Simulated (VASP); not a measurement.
# BaHfO3 (Pm-3m) in VASP: elastic constants with PBEsol

Aim: the elastic constants of BaHfO3 with PBEsol.

All numbers are computed with VASP 6.6.1; they aren't measurements. Logs are shortened: lines on timing, memory, paths and dates and some standing lists are left out, and cuts for length are marked.

**1. The cell of the first run**

Symmetry: Pm-3m, No. 221, cubic system. Conventional cell: a = 4.073 Å, b = 4.073 Å, c = 4.073 Å, α = 90.00°, β = 90.00°, γ = 90.00°. Within 3.8 Å of Ba (site symmetry m-3m) lie 12 O at 2.88 Å and 8 Hf at 3.53 Å. Within 2.7 Å of Hf (site symmetry m-3m) lie 6 O at 2.04 Å. O (site symmetry 4/mmm) has 2 Hf at 2.04 Å within 2.7 Å.

**2. Elastic constants, PBEsol**

INCAR reads:

```
SYSTEM = BaHfO3
  PREC = Accurate
  ENCUT = 600
  EDIFF = 1E-8
  ISMEAR = 0
  SIGMA = 0.01
  LREAL = .False.
  LASPH = .True.
  NELM = 80
  ALGO = Normal
  ISIF = 3
  LWAVE = .False.
  LCHARG = .False.
  GGA = PS
  NBANDS = 27
  IBRION = 6
  NFREE = 2
  POTIM = 0.015
  NSW = 1
```

KPOINTS reads:

```
regular mesh
0
Gamma
  6 6 6
  0 0 0
```

POSCAR reads:

```
BaHfO3
1.0
    4.0729000000      0.0000000000      0.0000000000
    0.0000000000      4.0729000000      0.0000000000
    0.0000000000      0.0000000000      4.0729000000
Ba Hf O
1 1 3
Direct
    0.0000000000      0.0000000000      0.0000000000
    0.5000000000      0.5000000000      0.5000000000
    0.5000000000      0.5000000000      0.0000000000
    0.5000000000      0.0000000000      0.5000000000
    0.0000000000      0.5000000000      0.5000000000
```

Potentials or basis: VASP PAW PBE potentials, release 64 (Ba_sv, Hf_pv, O).

Command:

```console
$ cat potpaw_PBE.64/Ba_sv/POTCAR potpaw_PBE.64/Hf_pv/POTCAR potpaw_PBE.64/O/POTCAR > POTCAR
$ mpirun -np 1 vasp_std > vasp.out
```

OUTCAR:

```text
SYSTEM = BaHfO3
   PREC = Accurate
   ENCUT = 600
   EDIFF = 1E-8
   ISMEAR = 0
   LREAL = .False.
   LASPH = .True.
   NELM = 80
   ISIF = 3
   GGA = PS
   IBRION = 6
   NFREE = 2
   POTIM = 0.015
   NSW = 1

 ion  position               nearest neighbor table
   1  0.000  0.000  0.000-   3 2.88   4 2.88   5 2.88   4 2.88   5 2.88   3 2.88   5 2.88   5 2.88
                             3 2.88   4 2.88   4 2.88   3 2.88   2 3.53   2 3.53   2 3.53   2 3.53
   2  0.500  0.500  0.500-   3 2.04   4 2.04   5 2.04   3 2.04   4 2.04   5 2.04   1 3.53   1 3.53
                             1 3.53   1 3.53   1 3.53   1 3.53   1 3.53   1 3.53
   3  0.500  0.500  0.000-   2 2.04   2 2.04   1 2.88   1 2.88   1 2.88   1 2.88
   4  0.500  0.000  0.500-   2 2.04   2 2.04   1 2.88   1 2.88   1 2.88   1 2.88
   5  0.000  0.500  0.500-   2 2.04   2 2.04   1 2.88   1 2.88   1 2.88   1 2.88

  LATTYP: Found a simple cubic cell.
 ALAT       =     4.0729000000

  Lattice vectors:

 A1 = (   4.0729000000,   0.0000000000,   0.0000000000)
 A2 = (   0.0000000000,   4.0729000000,   0.0000000000)
 A3 = (   0.0000000000,   0.0000000000,   4.0729000000)

Analysis of symmetry for initial positions (statically):
=====================================================================
 Subroutine PRICEL returns:
 Original cell was already a primitive cell.

 Routine SETGRP: Setting up the symmetry group for a
 simple cubic supercell.

 Subroutine GETGRP returns: Found 48 space group operations
 (whereof 48 operations were pure point group operations)
 out of a pool of 48 trial point group operations.

The static configuration has the point symmetry O_h .

Analysis of symmetry for dynamics (positions and initial velocities):
=====================================================================
 Subroutine PRICEL returns:
 Original cell was already a primitive cell.

 Routine SETGRP: Setting up the symmetry group for a
 simple cubic supercell.

 Subroutine GETGRP returns: Found 48 space group operations
 (whereof 48 operations were pure point group operations)
 out of a pool of 48 trial point group operations.

The dynamic configuration has the point symmetry O_h .

 Subroutine INISYM returns: Found 48 space group operations
 (whereof 48 operations are pure point group operations),
 and found     1 'primitive' translations

----------------------------------------------------------------------------------------

                                     Primitive cell

  volume of cell :      67.5634

  direct lattice vectors                    reciprocal lattice vectors
     4.072900000  0.000000000  0.000000000     0.245525301  0.000000000  0.000000000
     0.000000000  4.072900000  0.000000000     0.000000000  0.245525301  0.000000000
     0.000000000  0.000000000  4.072900000     0.000000000  0.000000000  0.245525301

  length of vectors
     4.072900000  4.072900000  4.072900000     0.245525301  0.245525301  0.245525301

  position of ions in fractional coordinates (direct lattice)
     0.000000000  0.000000000  0.000000000
     0.500000000  0.500000000  0.500000000
     0.500000000  0.500000000  0.000000000
     0.500000000  0.000000000  0.500000000
     0.000000000  0.500000000  0.500000000

  ion indices of the primitive-cell ions
   primitive index   ion index
[... 122 lines left out ...]
  energy without entropy =      -45.37632416  energy(sigma->0) =      -45.37632416

------------------------ aborting loop because EDIFF is reached ----------------------------------------

  FORCE on cell =-STRESS in cart. coord.  units (eV):
  Direction    XX          YY          ZZ          XY          YZ          ZX
  --------------------------------------------------------------------------------------
  -------------------------------------------------------------------------------------
  Total        4.9099663      4.9099663      4.9099663      0.0000000      0.0000000      0.0000000
  in kB      116.4334739    116.4334739    116.4334739      0.0000000      0.0000000      0.0000000
  external PRESSURE =     116.4334739 kB  Pullay stress =       0.0000000 kB
[... 98 lines left out ...]
  FREE ENERGIE OF THE ION-ELECTRON SYSTEM (eV)
  ---------------------------------------------------
  free  energy   TOTEN  =       -45.2802779057 eV

  energy  without entropy=      -45.2802779057  energy(sigma->0) =      -45.28027791

[... ionic steps 4 to 18 ...]

--------------------------------------- Ionic step       19  -------------------------------------------

 number of electron      37.9999989 magnetization

------------------------ aborting loop because EDIFF is reached ----------------------------------------
[... 73 lines left out ...]
--------------------------------------- Ionic step       21  -------------------------------------------

 number of electron      37.9999989 magnetization

 Free energy of the ion-electron system (eV)
  ---------------------------------------------------
  ext. energy  EPLUGINS =         0.00000000
  ---------------------------------------------------
  free energy    TOTEN  =       -45.37413470 eV

  energy without entropy =      -45.37413470  energy(sigma->0) =      -45.37413470

 E-fermi :   2.8311     XC(G=0): -11.4579

 val. band max:        2.7355466826   @ k =   0.5000   0.5000   0.5000
 cond. band min:       6.3352636587   @ k =   0.0000   0.0000   0.0000
 fundamental gap:      3.5997169762
 Fermi energy:         2.8310869400

 k-point     1 :       0.0000    0.0000    0.0000
  band No.  band energies     occupation
      1     -25.6004      2.00000
      2     -25.5991      2.00000
      3     -25.5991      2.00000
      4     -22.2472      2.00000
      5     -14.0390      2.00000
      6     -13.5075      2.00000
[... 709 lines left out ...]
     26      11.4889      0.00000
     27      12.2361      0.00000

 [... further k-points ...]

------------------------ aborting loop because EDIFF is reached ----------------------------------------

  FORCE on cell =-STRESS in cart. coord.  units (eV):
  Direction    XX          YY          ZZ          XY          YZ          ZX
  --------------------------------------------------------------------------------------
  -------------------------------------------------------------------------------------
  Total        4.9127652      4.9127652      4.9339575      0.0000000      0.0000000      0.0000000
  in kB      116.4998465    116.4998465    117.0023921      0.0000000      0.0000000      0.0000000
  external PRESSURE =     116.6673617 kB  Pullay stress =       0.0000000 kB
[... 20 lines left out ...]
  FREE ENERGIE OF THE ION-ELECTRON SYSTEM (eV)
  ---------------------------------------------------
  free  energy   TOTEN  =       -45.3741346959 eV

  energy  without entropy=      -45.3741346959  energy(sigma->0) =      -45.37413470

 INTERNAL STRAIN TENSORS FROM STRAINED CELLS
 ============================================

 INTERNAL STRAIN TENSOR FOR ION    1 for displacements in x,y,z  (eV/Angst):
          X           Y           Z          XY          YZ          ZX
  --------------------------------------------------------------------------------
  x     0.00000     0.00000     0.00000     0.00000     0.00000    -0.00000
  y     0.00000     0.00000     0.00000    -0.00000     0.00000     0.00000
  z     0.00000     0.00000     0.00000     0.00000     0.00000     0.00000

 INTERNAL STRAIN TENSORS FROM DISPLACED ATOMS
 ============================================

 INTERNAL STRAIN TENSOR FOR ION    1 for displacements in x,y,z  (eV/Angst):
          X           Y           Z          XY          YZ          ZX
  --------------------------------------------------------------------------------
  x     0.00000     0.00000     0.00000     0.00000     0.00000     0.00000
  y     0.00000     0.00000     0.00000     0.00000     0.00000     0.00000
  z     0.00000     0.00000     0.00000     0.00000     0.00000     0.00000

 INTERNAL STRAIN TENSOR FOR ION    5 for displacements in x,y,z  (eV/Angst):
          X           Y           Z          XY          YZ          ZX
  --------------------------------------------------------------------------------
  x     0.00000     0.00000     0.00000     0.00000     0.00000     0.00000
  y     0.00000     0.00000     0.00000     0.00000     0.00000     0.00000
  z     0.00000     0.00000     0.00000     0.00000     0.00000     0.00000

 Eigenvectors and eigenvalues of the dynamical matrix
 ----------------------------------------------------

   1 f  =   18.153291 THz   114.060490 2PiTHz  605.528603 cm-1    75.075945 meV
             X         Y         Z           dx          dy          dz
      0.000000  0.000000  0.000000     0.014051    0.001520   -0.000000
      2.036450  2.036450  2.036450     0.151863    0.016427    0.000000
      2.036450  2.036450  0.000000     0.197041    0.021314    0.000000
      2.036450  0.000000  2.036450     0.197041   -0.101905   -0.000000
      0.000000  2.036450  2.036450    -0.942085    0.021314   -0.000000
[... 105 lines left out ...]
  15 f/i=    0.004189 THz     0.026322 2PiTHz    0.139740 cm-1     0.017326 meV
             X         Y         Z           dx          dy          dz
      0.000000  0.000000  0.000000     0.125546    0.525885    0.291013
      2.036450  2.036450  2.036450     0.143216    0.599897    0.331970
      2.036450  2.036450  0.000000     0.042967    0.179979    0.099516
      2.036450  0.000000  2.036450     0.042967    0.179834    0.099597
      0.000000  2.036450  2.036450     0.042932    0.179979    0.099597

--------------------------------------------------------------------------------------------------------

 ELASTIC MODULI CONTR FROM IONIC RELAXATION (kBar)
 Direction    XX          YY          ZZ          XY          YZ          ZX
 --------------------------------------------------------------------------------
 XX           0.0000      0.0000      0.0000      0.0000      0.0000      0.0000
 YY           0.0000      0.0000      0.0000      0.0000      0.0000      0.0000
 ZZ           0.0000      0.0000      0.0000      0.0000      0.0000      0.0000
 XY           0.0000      0.0000      0.0000      0.0000      0.0000      0.0000
 YZ           0.0000      0.0000      0.0000      0.0000      0.0000      0.0000
 ZX           0.0000      0.0000      0.0000      0.0000      0.0000      0.0000
 --------------------------------------------------------------------------------

 TOTAL ELASTIC MODULI (kBar)
 Direction    XX          YY          ZZ          XY          YZ          ZX
 --------------------------------------------------------------------------------
 XX        4380.2186    990.5675    990.5675     -0.0000     -0.0000      0.0000
 YY         990.5675   4380.2186    990.5675      0.0000      0.0000     -0.0000
 ZZ         990.5675    990.5675   4380.2186      0.0000      0.0000      0.0000
 XY          -0.0000      0.0000      0.0000   1047.8192      0.0000      0.0000
 YZ          -0.0000      0.0000      0.0000      0.0000   1047.8192      0.0000
 ZX           0.0000     -0.0000      0.0000      0.0000      0.0000   1047.8192
 --------------------------------------------------------------------------------
```

Run time: 15 min. Hardware: 1 thread of Intel Xeon 6975P-C (Granite Rapids), shared host; peak memory 0.45 GiB.

Results:

| Property | Result |
| --- | --- |
| Elastic constants C11, C12, C44 | 450, 111, 105 GPa |
| Voigt bulk modulus | 224 GPa |
| Highest phonon frequency at Γ, LO-TO splitting left out | 606 cm⁻¹ |

Phonon frequencies in cm⁻¹ (negative: imaginary):
```csv
q point,frequencies
"(0.000, 0.000, 0.000)",0 0 0 132 132 132 200 200 200 202 202 202 606 606 606
```

Elastic tensor in Voigt notation (GPa, in the Cartesian axes of the cell as first typed):
```
450 111 111   0   0   0
111 450 111   0   0   0
111 111 450   0   0   0
  0   0   0 105   0   0
  0   0   0   0 105   0
  0   0   0   0   0 105
```

Clamped-ion elastic tensor (GPa):
```
450 111 111   0   0   0
111 450 111   0   0   0
111 111 450   0   0   0
  0   0   0 105   0   0
  0   0   0   0 105   0
  0   0   0   0   0 105
```

On the elastic constants: the cell is under a pressure of 11.6 GPa, the mean of the first three numbers on the first "in kB" line of OUTCAR. VASP's IBRION = 6 tables leave the pressure out of the nine constants of the upper-left block (C11, C12, …, C33). This is a convention, and it matters only for a stressed cell: the moduli and the test of stability need the slopes of stress against strain, which include it. So 11.6 GPa was added to those nine, and the others, such as C44, are unchanged. That makes C11 450 GPa in place of 438, and the Voigt bulk modulus 224 GPa in place of 212. The table in the OUTCAR excerpt is as VASP printed it.

Caveat: the cell is under stress, which shifts elastic constants; the PAW data sets were made with another functional, which shifts forces and pressure a little; spin-orbit coupling is left out, which moves the levels of the heavy elements.
